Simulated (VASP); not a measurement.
# Fe (Im-3m) in VASP: single point with PBE

Aim: the single point of Fe with PBE.

All numbers are computed with VASP 6.6.1; they aren't measurements. Logs are shortened: lines on timing, memory, paths and dates and some standing lists are left out, and cuts for length are marked.

## (1) The cell of the first run

The structure is cubic, space group Im-3m (No. 229). The conventional cell has a = 2.831 Å, b = 2.831 Å, c = 2.831 Å, α = 90.00°, β = 90.00°, γ = 90.00°. Fe (site symmetry m-3m) has 14 Fe at 2.45 to 2.83 Å within 3.2 Å.

## (2) Single point, PBE, collinear spin, ferromagnetic start

INCAR

```
PREC = Accurate ; ENCUT = 600
EDIFF = 1E-6 ; ISMEAR = 0
SIGMA = 0.1 ; LREAL = False
LASPH = True ; NELM = 200
ALGO = Normal ; ISIF = 2
LWAVE = False ; LCHARG = True
ISPIN = 2 ; MAGMOM = 2.25
LORBIT = 11 ; LMAXMIX = 4
GGA = PE ; LELF = True
LVHAR = True ; NBANDS = 14
GGA_COMPAT = False
```

KPOINTS

```
regular mesh
0
Gamma
  20 20 20
```

POSCAR

```
Fe
1.0
   -1.4154591958      1.4154591958      1.4154591958
    1.4154591958     -1.4154591958      1.4154591958
    1.4154591958      1.4154591958     -1.4154591958
Fe
1
Direct
    0.0000000000      0.0000000000      0.0000000000
```

Potentials or basis: VASP PAW PBE potentials, release 64 (Fe).

The run is started by

```
$ cat potpaw_PBE.64/Fe/POTCAR > POTCAR
$ mpirun -np 1 vasp_std > vasp.out
```

OUTCAR:

```text
PREC = Accurate
   ENCUT = 600
   EDIFF = 1E-6
   ISMEAR = 0
   LREAL = False
   LASPH = True
   NELM = 200
   ISIF = 2
   ISPIN = 2
   LORBIT = 11
   GGA = PE

 ion  position               nearest neighbor table
   1  0.000  0.000  0.000-

  LATTYP: Found a body centered cubic cell.
 ALAT       =     2.8309183916

  Lattice vectors:

 A1 = (  -1.4154591958,   1.4154591958,   1.4154591958)
 A2 = (   1.4154591958,  -1.4154591958,   1.4154591958)
 A3 = (   1.4154591958,   1.4154591958,  -1.4154591958)

Analysis of symmetry for initial positions (statically):
=====================================================================
 Subroutine PRICEL returns:
 Original cell was already a primitive cell.

 Routine SETGRP: Setting up the symmetry group for a
 body centered cubic supercell.

 Subroutine GETGRP returns: Found 48 space group operations
 (whereof 48 operations were pure point group operations)
 out of a pool of 48 trial point group operations.

The static configuration has the point symmetry O_h .

Analysis of symmetry for dynamics (positions and initial velocities):
=====================================================================
 Subroutine PRICEL returns:
 Original cell was already a primitive cell.

 Routine SETGRP: Setting up the symmetry group for a
 body centered cubic supercell.

 Subroutine GETGRP returns: Found 48 space group operations
 (whereof 48 operations were pure point group operations)
 out of a pool of 48 trial point group operations.

The dynamic configuration has the point symmetry O_h .

Analysis of structural, dynamic, and magnetic symmetry:
=====================================================================
 Subroutine PRICEL returns:
 Original cell was already a primitive cell.

 Routine SETGRP: Setting up the symmetry group for a
 body centered cubic supercell.

 Subroutine GETGRP returns: Found 48 space group operations
 (whereof 48 operations were pure point group operations)
 out of a pool of 48 trial point group operations.

The overall configuration has the point symmetry O_h .

 Subroutine INISYM returns: Found 48 space group operations
 (whereof 48 operations are pure point group operations),
 and found     1 'primitive' translations

----------------------------------------------------------------------------------------

                                     Primitive cell

  volume of cell :      11.3436

  direct lattice vectors                    reciprocal lattice vectors
    -1.415459196  1.415459196  1.415459196     0.000000000  0.353242256  0.353242256
     1.415459196 -1.415459196  1.415459196     0.353242256  0.000000000  0.353242256
     1.415459196  1.415459196 -1.415459196     0.353242256  0.353242256  0.000000000

  length of vectors
     2.451647243  2.451647243  2.451647243     0.499559990  0.499559990  0.499559990

  position of ions in fractional coordinates (direct lattice)
     0.000000000  0.000000000  0.000000000

  ion indices of the primitive-cell ions
   primitive index   ion index
                 1           1

----------------------------------------------------------------------------------------

 KPOINTS: regular mesh

Automatic generation of k-mesh.
 Grid dimensions read from file:
 generate k-points for:   20   20   20

 Generating k-lattice:

  Cartesian coordinates                     Fractional coordinates (reciprocal lattice)
     0.000000000  0.017662113  0.017662113     0.050000000  0.000000000  0.000000000
     0.017662113  0.000000000  0.017662113     0.000000000  0.050000000  0.000000000
     0.017662113  0.017662113  0.000000000     0.000000000  0.000000000  0.050000000

  Length of vectors
     0.024977999  0.024977999  0.024977999

  Shift w.r.t. Gamma in fractional coordinates (k-lattice)
     0.000000000  0.000000000  0.000000000

 Subroutine IBZKPT returns following result:
 ===========================================

 Found    256 irreducible k-points:

 Following reciprocal coordinates:
            Coordinates               Weight
  0.000000  0.000000  0.000000      1.000000
  0.050000  0.000000  0.000000     12.000000
  0.100000  0.000000  0.000000     12.000000
  0.150000  0.000000  0.000000     12.000000
  0.200000  0.000000  0.000000     12.000000
  0.250000  0.000000  0.000000     12.000000
[... 16 lines left out ...]
  0.200000  0.100000  0.000000     48.000000
  0.250000  0.100000  0.000000     48.000000
 [... further k-points ...]
   k-points           NKPTS =    256   k-points in BZ     NKDIM =    256   number of bands    NBANDS=     14
   number of dos      NEDOS =    301   number of ions     NIONS =      1
   total plane-waves  NPLWV =   8000
   dimension x,y,z NGX =    20 NGY =   20 NGZ =   20
   dimension x,y,z NGXF=    40 NGYF=   40 NGZF=   40
   ions per type =               1
   NGX,Y,Z   is equivalent  to a cutoff of  13.56, 13.56, 13.56 a.u.
   NGXF,Y,Z  is equivalent  to a cutoff of  27.12, 27.12, 27.12 a.u.
 SYSTEM =  unknown system
   PREC   = accura    normal or accurate (medium, high low for compatibility)
   ISTART =      0    job   : 0-new  1-cont  2-samecut
   ICHARG =      2    charge: 1-file 2-atom 10-const
   ISPIN  =      2    spin polarized calculation?
   LNONCOLLINEAR =      F non collinear calculations
   LSORBIT =      F    spin-orbit coupling
   LASPH  =      T    aspherical Exc in radial PAW
   ENCUT  =  600.0 eV  44.10 Ry    6.64 a.u.   4.90  4.90  4.90*2*pi/ulx,y,z
   NELM   =    200;   NELMIN=  2; NELMDL= -5     # of ELM steps
   EDIFF  = 0.1E-05   stopping-criterion for ELM
   LREAL  =      F    real-space projection
   EDIFFG = 0.1E-04   stopping-criterion for IOM
   NSW    =      0    number of steps for IOM
   IBRION =     -1    ionic relax: 0-MD 1-quasi-New 2-CG
   NFREE  =      0    steps in history (QN), initial steepest desc. (CG)
   ISIF   =      2    stress and relaxation
   ISYM   =      2    0-nonsym 1-usesym 2-fastsym
   POTIM  = 0.5000    time-step for ionic-motion
   TEBEG  =    0.0;   TEEND  =   0.0 temperature during run
   PSTRESS=    0.0 pullay stress
   NELECT =       8.0000    total number of electrons
   NUPDOWN=      -1.0000    fix difference up-down
   EMIN   =  10.00;   EMAX   =-10.00  energy-range for DOS
   EFERMI =   0.00;   METHOD = LEGACY
   ISMEAR =     0;   SIGMA  =   0.10  broadening in eV -4-tet -1-fermi 0-gaus
   EFERMI_NEDOS =   21; number of points for ismear=-14 and -15
   IALGO  =     38    algorithm
   IMIX   =      4    mixing-type and parameters
     AMIX     =   0.40;   BMIX     =  1.00
     AMIX_MAG =   1.60;   BMIX_MAG =  1.00
  volume/ion in A,a.u.               =      11.34        76.55
  Fermi-wavevector in a.u.,A,eV,Ry     =   1.457206  2.753719 28.891263  2.123448
  Thomas-Fermi vector in A             =   2.574034
   LORBIT       =     11    0 simple, 1 ext, 2 COOP (PROOUT), +10 PAW based schemes
   GGA     = PE    functional components
   LHFCALC =     F    Hartree Fock is set to
   AEXX    =    0.0000 exact exchange contribution
   IVDW    =     0    specifies the selected vdW correction
   LEPSILON=     F    determine dielectric tensor
   LRPA    =     F    only Hartree local field effects (RPA)
 spin polarized calculation
 Gauss-broadening in eV      SIGMA  =   0.10
  energy-cutoff  :      600.00
  volume of cell :       11.34
 maximum number of plane-waves:       394
   NGX =  9   NGY =  9   NGZ =  9

 number of electron       8.0000006 magnetization       2.1944486

 Free energy of the ion-electron system (eV)
  ---------------------------------------------------
  ext. energy  EPLUGINS =         0.00000000
  ---------------------------------------------------
  free energy    TOTEN  =        -8.24473256 eV

  energy without entropy =       -8.23939549  energy(sigma->0) =       -8.24206402

 E-fermi :   5.8351     XC(G=0): -13.1255

 val. band max:        5.8348449982   @ k =  -0.4500  -0.4500   0.3000
 cond. band min:       5.8382379688   @ k =  -0.4000   0.5000   0.1500
 fundamental gap:      0.0033929706
 Fermi energy:         5.8351393067

 spin component 1

 k-point     1 :       0.0000    0.0000    0.0000
  band No.  band energies     occupation
      1      -2.6029      1.00000
      2       3.5280      1.00000
      3       3.5280      1.00000
      4       3.5280      1.00000
      5       4.7415      1.00000
      6       4.7415      1.00000
      7      30.8760      0.00000
      8      30.8760      0.00000
      9      30.8760      0.00000
     10      35.9688      0.00000
     11      35.9688      0.00000
     12      38.2768      0.00000
     13      38.2768      0.00000
     14      38.2768      0.00000
[... 375 lines left out ...]
 k-point    24 :       0.2500    0.1000    0.0000
  band No.  band energies     occupation
      1       0.5551      1.00000
      2       2.8105      1.00000
      3       3.2681      1.00000
      4       4.5734      1.00000
      5       4.9409      1.00000
      6       5.5474      0.99998
      7      19.5409      0.00000
      8      24.0253      0.00000
      9      27.5105      0.00000
     10      30.9662      0.00000
     11      35.3810      0.00000
     12      36.8669      0.00000
     13      42.5633      0.00000
     14      44.6410      0.00000

 [... further k-points ...]

 spin component 2

 k-point     1 :       0.0000    0.0000    0.0000
  band No.  band energies     occupation
      1      -2.4346      1.00000
      2       5.4409      1.00000
      3       5.4411      1.00000
      4       5.4411      1.00000
      5       7.4982      0.00000
      6       7.4983      0.00000
      7      30.6250      0.00000
      8      30.6250      0.00000
      9      30.6250      0.00000
     10      36.1653      0.00000
     11      36.1653      0.00000
     12      38.9354      0.00000
     13      38.9354      0.00000
     14      38.9354      0.00000
[... 375 lines left out ...]
 k-point    24 :       0.2500    0.1000    0.0000
  band No.  band energies     occupation
      1       0.9911      1.00000
      2       4.5767      1.00000
      3       4.8818      1.00000
      4       7.0911      0.00000
      5       7.5061      0.00000
      6       7.7558      0.00000
      7      20.2927      0.00000
      8      24.4260      0.00000
      9      28.0798      0.00000
     10      31.1896      0.00000
     11      35.8793      0.00000
     12      37.2015      0.00000
     13      42.7905      0.00000
     14      45.0950      0.00000

 [... further k-points ...]
[... 5 lines left out ...]
  --------------------------------------------------------------------------------------
  -------------------------------------------------------------------------------------
  Total        0.0142455      0.0142455      0.0142455      0.0000000      0.0000000     -0.0000000
  in kB        2.0120444      2.0120444      2.0120444      0.0000000      0.0000000     -0.0000000
  external PRESSURE =       2.0120444 kB  Pullay stress =       0.0000000 kB

 VOLUME and BASIS-vectors are now :
 -----------------------------------------------------------------------------
  energy-cutoff  :      600.00
  volume of cell :       11.34
      direct lattice vectors                 reciprocal lattice vectors
    -1.415459196  1.415459196  1.415459196     0.000000000  0.353242256  0.353242256
     1.415459196 -1.415459196  1.415459196     0.353242256  0.000000000  0.353242256
     1.415459196  1.415459196 -1.415459196     0.353242256  0.353242256  0.000000000

 POSITION                                       TOTAL-FORCE (eV/Angst)
 -----------------------------------------------------------------------------------
      0.00000      0.00000      0.00000        -0.000000     -0.000000      0.000000
 -----------------------------------------------------------------------------------
    total drift:                               -0.000000     -0.000000      0.000000

  FREE ENERGIE OF THE ION-ELECTRON SYSTEM (eV)
  ---------------------------------------------------
  free  energy   TOTEN  =        -8.2447325607 eV

  energy  without entropy=       -8.2393954869  energy(sigma->0) =       -8.24206402

 total charge

# of ion       s       p       d       tot
------------------------------------------
    1        0.488   0.543   6.240   7.271

 magnetization (x)

# of ion       s       p       d       tot
------------------------------------------
    1       -0.013  -0.056   2.260   2.191
```

Wall time 2.2 min (1 thread of Intel Xeon (Emerald Rapids), shared host); peak memory 0.19 GiB.

What came out:

```
Free energy                                           : -8.2447 eV
Pressure                                              : 0.2 GPa
Net moment                                            : 2.19 μB per cell
Site moments                                          : Fe +2.19 μB
Valence electrons inside the program's atomic spheres : Fe 7.27
```
